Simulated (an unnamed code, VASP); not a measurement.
SiO2: VASP beside the unnamed code

```
CELL_PARAMETERS angstrom
4.25490 0.00000 0.00000
0.00000 4.25490 0.00000
0.00000 0.00000 2.91680
ATOMIC_POSITIONS crystal
Si 0.50000 0.50000 0.50000
Si 0.00000 0.00000 0.00000
O 0.69443 0.69443 0.00000
O 0.19443 0.80557 0.50000
O 0.30557 0.30557 0.00000
O 0.80557 0.19443 0.50000
```

Alike in both runs: task single point; functional LDA; k mesh 6 × 6 × 8; occupations gaussian, width 0.05 eV; no spin polarisation.

|  | VASP | unnamed code |
| --- | --- | --- |
| version | VASP 6.6.1 | unnamed code |
| potentials or method | VASP PAW LDA potentials, release 64 (Si, O), cutoff 520 eV | scalar-relativistic, plane waves, PAW |
| valence electrons in the cell | 32 | 32 |

VASP gave:

| Item | Value |
| --- | --- |
| gap on the k mesh at the Fermi level (eV) | 3.22 |
| least direct gap on the mesh (eV) | 3.22 |
| rms of the force components (eV/Å) | 0.041 |

Question: What did the unnamed code give for the same quantities?

Answer: gap on the k mesh at the Fermi level (eV): 3.22; least direct gap on the mesh (eV): 3.22; rms of the force components (eV/Å): 0.044.

LDA's correlation is that of Perdew and Zunger in VASP and of Perdew and Wang (1992) in the unnamed code. Atom by atom the forces differ by 0.003 eV/Å (rms over components).

Time and hardware:

|  | VASP | unnamed code |
| --- | --- | --- |
| wall time | not given | 5.1 s |
| run on | 1 core | 2 threads |
| processor | AMD EPYC 7R13 | Arm Neoverse N1 |
| launch command | `mpirun -np 1 vasp_std > vasp.out` | `dft run input.yaml --threads 2 --pin off --max-ram 4096MiB --backend cpu --events-out ev --progress --plain --runs-dir out` |

Each run was timed once on a host shared with other jobs, which can slow it. A run may also have computed things that aren't shown. The unnamed code was a development build.
